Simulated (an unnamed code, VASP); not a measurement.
## CrO2 in VASP and in the unnamed code

```
CELL_PARAMETERS angstrom
9.27945 0.00000 0.00000
0.00000 3.00936 0.00000
0.00000 0.00000 4.76443
ATOMIC_POSITIONS crystal
Cr 0.63965 0.75000 0.52289
Cr 0.13966 0.75000 0.97711
Cr 0.36035 0.25000 0.47711
Cr 0.86035 0.25000 0.02289
O 0.28436 0.75000 0.25866
O 0.78436 0.75000 0.24134
O 0.71564 0.25000 0.74134
O 0.21564 0.25000 0.75866
O 0.45261 0.75000 0.68040
O 0.95261 0.75000 0.81960
O 0.54739 0.25000 0.31960
O 0.04739 0.25000 0.18040
```

Alike in both runs: task single point; functional PBE; k mesh 2 × 6 × 4; occupations gaussian, width 0.1 eV; collinear spin.

```csv
,VASP,unnamed code
version,VASP 6.6.1,unnamed code
potentials or method,"VASP PAW PBE potentials, release 64 (Cr_pv, O)","scalar-relativistic, plane waves, PAW"
plane-wave cutoff (eV),520,420
valence electrons in the cell,96,104
```

The unnamed code gave:

```
gap on the k mesh at the Fermi level (eV)                     : none
pressure (GPa)                                                : -8.4
traceless stress, the component that is largest in VASP (GPa) : -3.51
rms of the force components (eV/Å)                            : 0.203
net moment per atom (μB)                                      : 0.67
size of the moment on the site where the two differ most (μB) : 1.76
```

Question: What did VASP give for the same quantities?

Answer: gap on the k mesh at the Fermi level (eV): none; pressure (GPa): -7.8; traceless stress, the component that is largest in VASP (GPa): -3.46; rms of the force components (eV/Å): 0.187; net moment per atom (μB): 0.67; size of the moment on the site where the two differ most (μB): 2.14.

Site moments also hang on the region over which each program counts them. Atom by atom the forces differ by 0.027 eV/Å (rms over components). A gap of «none» marks a metal or a gap that the smearing closes. VASP's potentials hold 96 valence electrons a cell and the unnamed code's 104, so a difference there can come from the potentials and not from the codes.

How long it took:

- unnamed code: 41 s of wall time on 1 thread of an Intel Xeon Platinum 8259CL (Skylake/Cascade Lake), started by `dft run input.yaml --threads 1 --pin off --max-ram 2560MiB --backend cpu --events-out ev --progress --plain --runs-dir out`.

Each run was timed once on a host shared with other jobs, which can slow it. A run may also have computed things that aren't shown. The unnamed code was a development build. These times show the scale of the cost.
